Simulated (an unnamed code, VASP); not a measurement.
# Two plane-wave programs on MnS

Contents of INCAR:

```
ALGO = Normal
EDIFF = 1E-6
ENCUT = 500
GGA = PS
GGA_COMPAT = False
ISIF = 2
ISMEAR = -1
ISPIN = 2
LASPH = True
LCHARG = False
LDAU = True
LDAUJ = 0 0
LDAUL = 2 -1
LDAUPRINT = 1
LDAUTYPE = 2
LDAUU = 3.9 0
LMAXMIX = 4
LORBIT = 11
LREAL = False
LWAVE = False
MAGMOM = 4.92 -4.92 0 0
NBANDS = 31
NELM = 200
PREC = Accurate
SIGMA = 0.05
```

File KPOINTS:

```
k-points
0
Gamma
  8 8 6
```

The input POSCAR:

```
MnS
1.0
    0.0000000000      2.6084259939     -2.6084259939
    0.0000000000      2.6084259939      2.6084259939
    5.2185570355      0.0000000000      0.0000000000
Mn S
2 2
Direct
    0.0000000000      0.0000000000      0.0000000000
    0.5000000000      0.5000000000      0.5000000000
    0.0000000000      1.0000000000      0.5000000000
    0.5000000000      1.5000000000      1.0000000000
```

Input for the unnamed code:

```yaml
crystal:
  lattice:
    - [0.0, 2.6084259939, -2.6084259939]
    - [0.0, 2.6084259939, 2.6084259939]
    - [5.2185570355, 0.0, 0.0]
  atoms:
    - { symbol: Mn, position: [0.0, 0.0, 0.0], spin: 4.92 }
    - { symbol: S, position: [0.0, 1.0, 0.5] }
    - { symbol: Mn, position: [0.5, 0.5, 0.5], spin: -4.92 }
    - { symbol: S, position: [0.5, 1.5, 1.0] }
basis:
  ecutwfc: 420
kpoints:
  mp_grid: { grid: [8, 8, 6] }
hamiltonian:
  xc: pbesol
  pseudopotentials: { kind: paw }
  hubbard: { sites: [{ species: Mn, l: d, u_eff: 3.9 }] }
scf:
  occupations: { method: fermi_dirac, width: 0.05 }
output:
  forces: true
  stress: true
  eigenvalues: true
  populations: true
  eigenstates:
    nscf_kmesh: { grid: [6, 6, 6] }
    top_band: c42
    exchange_couplings: { magnetic: [{ species: Mn }] }
magnetization:
  spin_polarized: true
checkpoint:
  read: start.run
  write: ck
  compress: false
  write_wavefunctions: false
  write_every: 100000
```

Alike in both runs: task single point; functional PBEsol; k mesh 8 × 8 × 6; occupations fermi-dirac, width 0.05 eV; collinear spin; Hubbard terms Mn d U = 3.9 eV.

```csv
,VASP,unnamed code
version,VASP 6.6.1,unnamed code
potentials or method,"VASP PAW PBE potentials, release 64 (Mn_pv, S)","scalar-relativistic, plane waves, PAW"
plane-wave cutoff (eV),500,420
valence electrons in the cell,38,42
```

The unnamed code gave:

```
gap on the k mesh at the Fermi level (eV)                     : 0.76
least direct gap on the mesh (eV)                             : 2.52
pressure (GPa)                                                : 0.0
net moment per atom (μB)                                      : 0.00
size of the moment on the site where the two differ most (μB) : 4.47
```

Task: Which values does VASP return?

Result: gap on the k mesh at the Fermi level (eV): 0.91; least direct gap on the mesh (eV): 2.43; pressure (GPa): -0.7; net moment per atom (μB): 0.00; size of the moment on the site where the two differ most (μB): 4.56.

VASP's potentials were made for PBE, not for PBEsol. Site moments also hang on the region over which each program counts them. The programs project onto different local orbitals, so the same U acts differently, and such runs can settle in different states. VASP's potentials hold 38 valence electrons a cell and the unnamed code's 42, so a difference there can come from the potentials and not from the codes. The unnamed code's warnings: stability check not made.

How long it took:

- unnamed code: 82 s of wall time on 2 threads of an Intel Xeon Platinum 8259CL (Skylake/Cascade Lake), started by `dft run input.yaml --threads 2 --pin off --max-ram 5120MiB --backend cpu --events-out ev --progress --plain --runs-dir out`.

Each time is that of a single run on a host shared with other jobs, which can slow it. A time includes anything else that the run computed. The unnamed code was a development build. These times show the scale of the cost.
